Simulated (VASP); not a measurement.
# Bi2Te2Pb2S3 (P-3m1) in VASP: single point with PBE

Aim: the single point of Bi2Te2Pb2S3 with PBE.

Everything below comes from runs of VASP 6.6.1. Logs are shortened: lines on timing, memory, paths and dates and some standing lists are left out, and cuts for length are marked.

### 1 The cell of the first run

Symmetry: P-3m1, No. 164, trigonal system. The conventional cell has a = 4.258 Å, b = 4.258 Å, c = 16.943 Å, α = 90.00°, β = 90.00°, γ = 120.00°. Bi (site symmetry 3m) has 3 S at 3.02 Å and 3 Te at 3.04 Å within 4.0 Å. Te (site symmetry 3m) has 3 Bi at 3.04 Å and 3 Te at 3.90 Å within 4.0 Å. Pb (site symmetry 3m) has 6 S at 2.99 to 3.00 Å within 3.9 Å. S (site symmetry 3m) has 3 Pb at 2.99 Å and 3 Bi at 3.02 Å within 3.9 Å. S (site symmetry -3m) has 6 Pb at 3.00 Å within 3.9 Å.

### 2 Single point, PBE

INCAR reads:

```
  ALGO = Normal
  EDIFF = 1E-6
  ENCUT = 500
  GGA = PE
  GGA_COMPAT = F
  ISIF = 2
  ISMEAR = 0
  LASPH = T
  LCHARG = T
  LELF = T
  LREAL = F
  LVHAR = T
  LWAVE = F
  NBANDS = 54
  NELM = 120
  PREC = Accurate
  SIGMA = 0.1
```

KPOINTS reads:

```
k-points
0
Gamma
  6 6 1
```

POSCAR reads:

```
Bi2Te2Pb2S3
1.0
    4.2578790000      0.0000000000      0.0000000000
   -2.1289400000      3.6874310000      0.0000000000
    0.0000000000      0.0000000000     16.9431000000
Bi Te Pb S
2 2 2 3
Direct
    0.0000000000      0.0000000000      0.1947700000
    0.0000000000      0.0000000000      0.8052300000
    0.3333330000      0.6666670000      0.9106000000
    0.6666670000      0.3333330000      0.0894000000
    0.3333330000      0.6666670000      0.6012300000
    0.6666670000      0.3333330000      0.3987700000
    0.3333330000      0.6666670000      0.2981700000
    0.6666670000      0.3333330000      0.7018300000
    0.0000000000      0.0000000000      0.5000000000
```

Potentials or basis: VASP PAW PBE potentials, release 64 (Bi_d, Te, Pb_d, S).

Launch:

```console
$ cat potpaw_PBE.64/Bi_d/POTCAR potpaw_PBE.64/Te/POTCAR potpaw_PBE.64/Pb_d/POTCAR potpaw_PBE.64/S/POTCAR > POTCAR
$ mpirun -np 1 vasp_std > vasp.out
```

OUTCAR:

```text
EDIFF = 1E-6
   ENCUT = 500
   GGA = PE
   ISIF = 2
   ISMEAR = 0
   LASPH = T
   LREAL = F
   NELM = 120
   PREC = Accurate

 ion  position               nearest neighbor table
   1  0.000  0.000  0.195-   7 3.02   7 3.02   7 3.02   4 3.04   4 3.04   4 3.04
   2  0.000  0.000  0.805-   8 3.02   8 3.02   8 3.02   3 3.04   3 3.04   3 3.04
   3  0.333  0.667  0.911-   2 3.04   2 3.04   2 3.04
   4  0.667  0.333  0.089-   1 3.04   1 3.04   1 3.04
   5  0.333  0.667  0.601-   8 2.99   8 2.99   8 2.99   9 3.00   9 3.00   9 3.00
   6  0.667  0.333  0.399-   7 2.99   7 2.99   7 2.99   9 3.00   9 3.00   9 3.00
   7  0.333  0.667  0.298-   6 2.99   6 2.99   6 2.99   1 3.02   1 3.02   1 3.02
   8  0.667  0.333  0.702-   5 2.99   5 2.99   5 2.99   2 3.02   2 3.02   2 3.02
   9  0.000  0.000  0.500-   5 3.00   6 3.00   5 3.00   6 3.00   6 3.00   5 3.00

  LATTYP: Found a hexagonal cell.
 ALAT       =     4.2578790000
 C/A-ratio  =     3.9792347317

  Lattice vectors:

 A1 = (   4.2578790000,   0.0000000000,   0.0000000000)
 A2 = (  -2.1289400000,   3.6874310000,   0.0000000000)
 A3 = (   0.0000000000,   0.0000000000,  16.9431000000)

Analysis of symmetry for initial positions (statically):
=====================================================================
 Subroutine PRICEL returns:
 Original cell was already a primitive cell.

 Routine SETGRP: Setting up the symmetry group for a
 hexagonal supercell.

 Subroutine GETGRP returns: Found 12 space group operations
 (whereof 12 operations were pure point group operations)
 out of a pool of 24 trial point group operations.

The static configuration has the point symmetry D_3d.

Analysis of symmetry for dynamics (positions and initial velocities):
=====================================================================
 Subroutine PRICEL returns:
 Original cell was already a primitive cell.

 Routine SETGRP: Setting up the symmetry group for a
 hexagonal supercell.

 Subroutine GETGRP returns: Found 12 space group operations
 (whereof 12 operations were pure point group operations)
 out of a pool of 24 trial point group operations.

The dynamic configuration has the point symmetry D_3d.

 Subroutine INISYM returns: Found 12 space group operations
 (whereof 12 operations are pure point group operations),
 and found     1 'primitive' translations

----------------------------------------------------------------------------------------

                                     Primitive cell

  volume of cell :     266.0174

  direct lattice vectors                    reciprocal lattice vectors
     4.257879000  0.000000000  0.000000000     0.234858717  0.135595789  0.000000000
    -2.128940000  3.687431000  0.000000000     0.000000000  0.271191515  0.000000000
     0.000000000  0.000000000 16.943100000     0.000000000  0.000000000  0.059021076

  length of vectors
     4.257879000  4.257878921 16.943100000     0.271191510  0.271191515  0.059021076

  position of ions in fractional coordinates (direct lattice)
     0.000000000  0.000000000  0.194770000
     0.000000000  0.000000000  0.805230000
     0.333333000  0.666667000  0.910600000
     0.666667000  0.333333000  0.089400000
     0.333333000  0.666667000  0.601230000
     0.666667000  0.333333000  0.398770000
     0.333333000  0.666667000  0.298170000
     0.666667000  0.333333000  0.701830000
     0.000000000  0.000000000  0.500000000

  ion indices of the primitive-cell ions
   primitive index   ion index
                 1           1
                 2           2
                 3           3
                 4           4
                 5           5
                 6           6
                 7           7
                 8           8
                 9           9

----------------------------------------------------------------------------------------

 KPOINTS: k-points

Automatic generation of k-mesh.
 Grid dimensions read from file:
 generate k-points for:    6    6    1

 Generating k-lattice:

  Cartesian coordinates                     Fractional coordinates (reciprocal lattice)
     0.039143120  0.022599298  0.000000000     0.166666667 -0.000000000  0.000000000
     0.000000000  0.045198586  0.000000000     0.000000000  0.166666667  0.000000000
     0.000000000  0.000000000  0.059021076     0.000000000  0.000000000  1.000000000

  Length of vectors
     0.045198585  0.045198586  0.059021076

  Shift w.r.t. Gamma in fractional coordinates (k-lattice)
     0.000000000  0.000000000  0.000000000

 Subroutine IBZKPT returns following result:
 ===========================================

 Found      7 irreducible k-points:

 Following reciprocal coordinates:
            Coordinates               Weight
  0.000000  0.000000  0.000000      1.000000
  0.166667  0.000000  0.000000      6.000000
  0.333333  0.000000  0.000000      6.000000
  0.500000  0.000000  0.000000      3.000000
  0.166667  0.166667  0.000000      6.000000
  0.333333  0.166667  0.000000     12.000000
  0.333333  0.333333  0.000000      2.000000
   k-points           NKPTS =      7   k-points in BZ     NKDIM =      7   number of bands    NBANDS=     54
   number of dos      NEDOS =    301   number of ions     NIONS =      9
   total plane-waves  NPLWV = 129024
   dimension x,y,z NGX =    32 NGY =   32 NGZ =  126
   dimension x,y,z NGXF=    64 NGYF=   64 NGZF=  252
   ions per type =               2   2   2   3
   NGX,Y,Z   is equivalent  to a cutoff of  12.49, 12.49, 12.36 a.u.
   NGXF,Y,Z  is equivalent  to a cutoff of  24.99, 24.99, 24.73 a.u.
 SYSTEM =  unknown system
   PREC   = accura    normal or accurate (medium, high low for compatibility)
   ISTART =      0    job   : 0-new  1-cont  2-samecut
   ICHARG =      2    charge: 1-file 2-atom 10-const
   ISPIN  =      1    spin polarized calculation?
   LNONCOLLINEAR =      F non collinear calculations
   LSORBIT =      F    spin-orbit coupling
   LASPH  =      T    aspherical Exc in radial PAW
   ENCUT  =  500.0 eV  36.75 Ry    6.06 a.u.   7.76  7.76 30.89*2*pi/ulx,y,z
   NELM   =    120;   NELMIN=  2; NELMDL= -5     # of ELM steps
   EDIFF  = 0.1E-05   stopping-criterion for ELM
   LREAL  =      F    real-space projection
   EDIFFG = 0.1E-04   stopping-criterion for IOM
   NSW    =      0    number of steps for IOM
   IBRION =     -1    ionic relax: 0-MD 1-quasi-New 2-CG
   NFREE  =      0    steps in history (QN), initial steepest desc. (CG)
   ISIF   =      2    stress and relaxation
   ISYM   =      2    0-nonsym 1-usesym 2-fastsym
   POTIM  = 0.5000    time-step for ionic-motion
   TEBEG  =    0.0;   TEEND  =   0.0 temperature during run
   PSTRESS=    0.0 pullay stress
   NELECT =      88.0000    total number of electrons
   NUPDOWN=      -1.0000    fix difference up-down
   EMIN   =  10.00;   EMAX   =-10.00  energy-range for DOS
   EFERMI =   0.00;   METHOD = LEGACY
   ISMEAR =     0;   SIGMA  =   0.10  broadening in eV -4-tet -1-fermi 0-gaus
   EFERMI_NEDOS =   21; number of points for ismear=-14 and -15
   IALGO  =     38    algorithm
   IMIX   =      4    mixing-type and parameters
     AMIX     =   0.40;   BMIX     =  1.00
     AMIX_MAG =   1.60;   BMIX_MAG =  1.00
  volume/ion in A,a.u.               =      29.56       199.46
  Fermi-wavevector in a.u.,A,eV,Ry     =   1.132224  2.139593 17.441733  1.281931
  Thomas-Fermi vector in A             =   2.268925
   LORBIT       =      0    0 simple, 1 ext, 2 COOP (PROOUT), +10 PAW based schemes
   GGA     = PE    functional components
   LHFCALC =     F    Hartree Fock is set to
   AEXX    =    0.0000 exact exchange contribution
   IVDW    =     0    specifies the selected vdW correction
   LEPSILON=     F    determine dielectric tensor
   LRPA    =     F    only Hartree local field effects (RPA)
 non-spin polarized calculation
 Gauss-broadening in eV      SIGMA  =   0.10
  energy-cutoff  :      500.00
  volume of cell :      266.02
 maximum number of plane-waves:      6787
 NGX is ok and might be reduce to    32

 number of electron      87.9999984 magnetization

 Free energy of the ion-electron system (eV)
  ---------------------------------------------------
  ext. energy  EPLUGINS =         0.00000000
  ---------------------------------------------------
  free energy    TOTEN  =       -37.14321711 eV

  energy without entropy =      -37.14311859  energy(sigma->0) =      -37.14316785

 E-fermi :   5.7587     XC(G=0):  -9.4020

 val. band max:        5.5726924865   @ k =   0.0000   0.0000   0.0000
 cond. band min:       5.9447138094   @ k =   0.0000   0.0000   0.0000
 fundamental gap:      0.3720213230
 Fermi energy:         5.7587031490

 k-point     1 :       0.0000    0.0000    0.0000
  band No.  band energies     occupation
      1     -17.4432      2.00000
      2     -17.4432      2.00000
      3     -17.4432      2.00000
      4     -17.4432      2.00000
      5     -17.4347      2.00000
      6     -17.4347      2.00000
[... 46 lines left out ...]
     53       8.4680      0.00000
     54       9.3605      0.00000

 k-point     2 :       0.1667    0.0000    0.0000
  band No.  band energies     occupation
      1     -17.4450      2.00000
      2     -17.4450      2.00000
      3     -17.4385      2.00000
      4     -17.4385      2.00000
      5     -17.4320      2.00000
      6     -17.4320      2.00000
[... 46 lines left out ...]
     53       8.9801      0.00000
     54       9.4762      0.00000

 k-point     3 :       0.3333    0.0000    0.0000
  band No.  band energies     occupation
      1     -17.4504      2.00000
      2     -17.4504      2.00000
      3     -17.4359      2.00000
      4     -17.4359      2.00000
      5     -17.4317      2.00000
      6     -17.4317      2.00000
[... 46 lines left out ...]
     53       9.3049      0.00000
     54       9.6135      0.00000

 k-point     4 :       0.5000    0.0000    0.0000
  band No.  band energies     occupation
      1     -17.4536      2.00000
      2     -17.4536      2.00000
      3     -17.4380      2.00000
      4     -17.4380      2.00000
      5     -17.4316      2.00000
      6     -17.4316      2.00000
[... 46 lines left out ...]
     53       9.4808      0.00000
     54       9.5199      0.00000

 k-point     5 :       0.1667    0.1667    0.0000
  band No.  band energies     occupation
      1     -17.4464      2.00000
      2     -17.4464      2.00000
      3     -17.4356      2.00000
      4     -17.4356      2.00000
      5     -17.4336      2.00000
      6     -17.4336      2.00000
[... 46 lines left out ...]
     53       9.2426      0.00000
     54       9.5561      0.00000

 k-point     6 :       0.3333    0.1667    0.0000
  band No.  band energies     occupation
      1     -17.4488      2.00000
      2     -17.4488      2.00000
      3     -17.4356      2.00000
      4     -17.4356      2.00000
      5     -17.4342      2.00000
      6     -17.4342      2.00000
[... 46 lines left out ...]
     53       9.6037      0.00000
     54       9.7287      0.00000

 k-point     7 :       0.3333    0.3333    0.0000
  band No.  band energies     occupation
      1     -17.4435      2.00000
      2     -17.4435      2.00000
      3     -17.4392      2.00000
      4     -17.4392      2.00000
      5     -17.4303      2.00000
      6     -17.4303      2.00000
[... 46 lines left out ...]
     53       9.2116      0.00000
     54      10.0668      0.00000

------------------------ aborting loop because EDIFF is reached ----------------------------------------

  FORCE on cell =-STRESS in cart. coord.  units (eV):
  Direction    XX          YY          ZZ          XY          YZ          ZX
  --------------------------------------------------------------------------------------
  -------------------------------------------------------------------------------------
  Total        1.4771475      1.4771472      1.7079645     -0.0000002      0.0000000      0.0000000
  in kB        8.8966060      8.8966042     10.2867774     -0.0000012      0.0000000      0.0000000
  external PRESSURE =       9.3599959 kB  Pullay stress =       0.0000000 kB

 VOLUME and BASIS-vectors are now :
 -----------------------------------------------------------------------------
  energy-cutoff  :      500.00
  volume of cell :      266.02
      direct lattice vectors                 reciprocal lattice vectors
     4.257879000  0.000000000  0.000000000     0.234858717  0.135595789  0.000000000
    -2.128940000  3.687431000  0.000000000     0.000000000  0.271191515  0.000000000
     0.000000000  0.000000000 16.943100000     0.000000000  0.000000000  0.059021076

 POSITION                                       TOTAL-FORCE (eV/Angst)
 -----------------------------------------------------------------------------------
      0.00000      0.00000      3.30001         0.000000     -0.000000      0.043304
      0.00000      0.00000     13.64309         0.000000      0.000000     -0.043304
     -0.00000      2.45829     15.42839         0.000000      0.000000      0.055020
      2.12894      1.22914      1.51471        -0.000000      0.000000     -0.055020
     -0.00000      2.45829     10.18670        -0.000000      0.000000      0.027642
      2.12894      1.22914      6.75640         0.000000     -0.000000     -0.027642
     -0.00000      2.45829      5.05192        -0.000000     -0.000000      0.051163
      2.12894      1.22914     11.89118        -0.000000      0.000000     -0.051163
      0.00000      0.00000      8.47155         0.000000      0.000000      0.000000
 -----------------------------------------------------------------------------------
    total drift:                                0.000000      0.000000      0.000000

  FREE ENERGIE OF THE ION-ELECTRON SYSTEM (eV)
  ---------------------------------------------------
  free  energy   TOTEN  =       -37.1432171083 eV

  energy  without entropy=      -37.1431185950  energy(sigma->0) =      -37.14316785
```

Wall time 2 min (1 thread of Intel Xeon (Emerald Rapids), shared host); peak memory 0.41 GiB.

What came out:

```yaml
Free_energy: -37.1432 eV
Pressure: 0.9 GPa
Largest_force: 0.055 eV/Å
Band_gap_on_the_k_mesh: 0.37 eV
```

Forces on the atoms (eV/Å):
```
Bi   0.000  0.000  0.043
Bi   0.000  0.000 -0.043
Te   0.000  0.000  0.055
Te   0.000  0.000 -0.055
Pb   0.000  0.000  0.028
Pb   0.000  0.000 -0.028
S    0.000  0.000  0.051
S    0.000  0.000 -0.051
S    0.000  0.000  0.000
```

Levels at points of the mesh, in eV from the valence-band top:
| k point | band 42 | band 43 | band 44 | band 45 | band 46 | band 47 |
| --- | --- | --- | --- | --- | --- | --- |
| (0.00, 0.00, 0.00) | -0.82 | -0.82 | 0.00 | 0.37 | 1.27 | 1.48 |
| (0.50, 0.00, 0.00) | -1.44 | -1.16 | -0.63 | 1.13 | 1.67 | 1.85 |

Caveat: spin-orbit coupling is left out, which moves the levels of the heavy elements; this functional lacks dispersion, which binds layers or chains, so the pressure and a relaxed spacing across them are unreliable.
